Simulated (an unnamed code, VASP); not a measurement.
# Two plane-wave programs on TaO2

The input INCAR:

```
  PREC = Accurate
  ENCUT = 520
  EDIFF = 1E-6
  ISMEAR = 0
  SIGMA = 0.1
  LREAL = False
  LASPH = True
  NELM = 120
  ALGO = Normal
  ISIF = 2
  LWAVE = False
  LCHARG = True
  LDIPOL = True
  IDIPOL = 3
  DIPOL = 0.5 0.5 0.500
  GGA = PE
  IVDW = 12
  LELF = True
  LVHAR = True
  LVACPOTAV = True
  NBANDS = 18
  GGA_COMPAT = False
  NELMDL = -8
```

The input KPOINTS:

```
Automatic mesh
0
Gamma
  18 18 1
```

The input POSCAR:

```
TaO2
1.0
    3.0250000000      0.0000000000      0.0000000000
   -1.5125000000      2.6197268464      0.0000000000
    0.0000000000      0.0000000000     32.0000000000
Ta O
1 2
Direct
    0.0000000000      0.0000000000      0.5000000000
    0.3333333333      0.6666666667      0.5379218750
    0.3333333333      0.6666666667      0.4620781250
```

Input for the unnamed code:

```yaml
crystal:
  lattice:
    - [3.025, 0.0, 0.0]
    - [-1.5125, 2.6197268464, 0.0]
    - [0.0, 0.0, 32.0]
  atoms:
    - { symbol: Ta, position: [0.0, 0.0, 0.5] }
    - { symbol: O, position: [0.3333333333, 0.6666666667, 0.537921875] }
    - { symbol: O, position: [0.3333333333, 0.6666666667, 0.462078125] }
  periodic: [true, true, false]
basis:
  ecutwfc: 420
kpoints:
  mp_grid: { grid: [18, 18, 1] }
hamiltonian:
  xc: pbe
  pseudopotentials: { kind: paw, paw: { folder: soft_1 } }
  dispersion: d3bj
scf:
  occupations: { method: gaussian, width: 0.1 }
output:
  forces: true
  stress: true
  eigenvalues: true
```

Alike in both runs: task single point; functional PBE; dispersion D3(BJ); k mesh 18 × 18 × 1; occupations gaussian, width 0.1 eV; no spin polarisation.

|  | VASP | unnamed code |
| --- | --- | --- |
| version | VASP 6.6.1 | unnamed code |
| potentials or method | VASP PAW PBE potentials, release 64 (Ta_pv, O), cutoff 520 eV | scalar-relativistic, plane waves, PAW |
| valence electrons in the cell | 23 | 25 |

```tsv
	VASP	unnamed code	unnamed code less VASP
gap on the k mesh at the Fermi level (eV)	none	none	-
rms of the force components (eV/Å)	0.483	0.521	+0.0376
work function, face that differs most (eV)	6.96	6.92	-0.039
```

Atom by atom the forces differ by 0.038 eV/Å (rms over components). A gap of «none» marks a metal or a gap that the smearing closes. VASP's potentials hold 23 valence electrons a cell and the unnamed code's 25, so a difference there can come from the potentials and not from the codes.

Spin-orbit coupling is off throughout.

Time and hardware:

|  | unnamed code | VASP |
| --- | --- | --- |
| wall time | 14 s | not given |
| run on | 1 thread | 1 core |
| processor | Arm Neoverse V2 | Intel Xeon 8259CL |
| launch command | `dft run input.yaml --threads 1 --pin off --max-ram 3072MiB --backend cpu --events-out ev --progress --plain --runs-dir out` | `mpirun -np 1 vasp_std > vasp.out` |

Each run was timed once on a shared host, so it is rough. A run may also have computed things that aren't shown. The unnamed code was a development build. These times show the scale of the cost.
